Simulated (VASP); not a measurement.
Crystal: Mg.

```
Mg
1.0
     0.00000    2.64696    2.71590
     1.61743    0.00000    2.71590
     1.61743    2.64696    0.00000
Mg
1
Direct
  0.00000 0.00000 0.00000
```

| Quantity | Value |
| --- | --- |
| Program | VASP 6.6.1 |
| Task | relaxation of cell and atoms |
| Functional | PBE |
| Potentials or basis | VASP PAW PBE potentials, release 64 (Mg) |
| Cutoff | 600 eV |
| k mesh | 22 × 22 × 22 |
| Occupations | gaussian, width 0.1 eV |
| Spin | no spin polarisation |

At the start: pressure -0.2 GPa; volume 23.26 Å³/atom.

Question: How do energy, volume and symmetry change on relaxing?

Answer: Over 11 steps the energy falls by 6.5 meV/atom and the volume is 22.88 Å³/atom (-1.6 %); space group I4/mmm (No. 139, to 0.1 Å) before and after.

Step by step:
```
step  energy change (eV)  largest force (eV/Å)  pressure (GPa)  volume (Å³)
   1              0.0000                0.0000           -0.22        23.26
   2             -0.0025                0.0000           -0.13        23.15
   3             -0.0046                0.0000            0.05        22.97
   4             -0.0028                0.0000            0.58        22.59
   5             -0.0049                0.0000            0.19        22.86
   6             -0.0056                0.0000            0.00        22.96
   7             -0.0060                0.0000           -0.45        23.21
   8             -0.0061                0.0000           -0.32        23.13
   9             -0.0065                0.0000           -0.03        22.92
  10             -0.0065                0.0000            0.00        22.89
  11             -0.0065                0.0000            0.02        22.88
```

Final structure:
```xyz
1
Lattice="0.0000 2.5941 2.5970 1.6978 0.0000 2.5970 1.6978 2.5941 0.0000" Properties=species:S:1:pos:R:3 pbc="T T T"
Mg    0.0000    2.5941    2.5970
```

The PBE cell relaxation behind this took 30 min of wall time on one MPI rank of virtual AMD Turin. Launch command: `mpirun -np 1 vasp_std > vasp.out`. The host was shared with other jobs, which can slow a run.
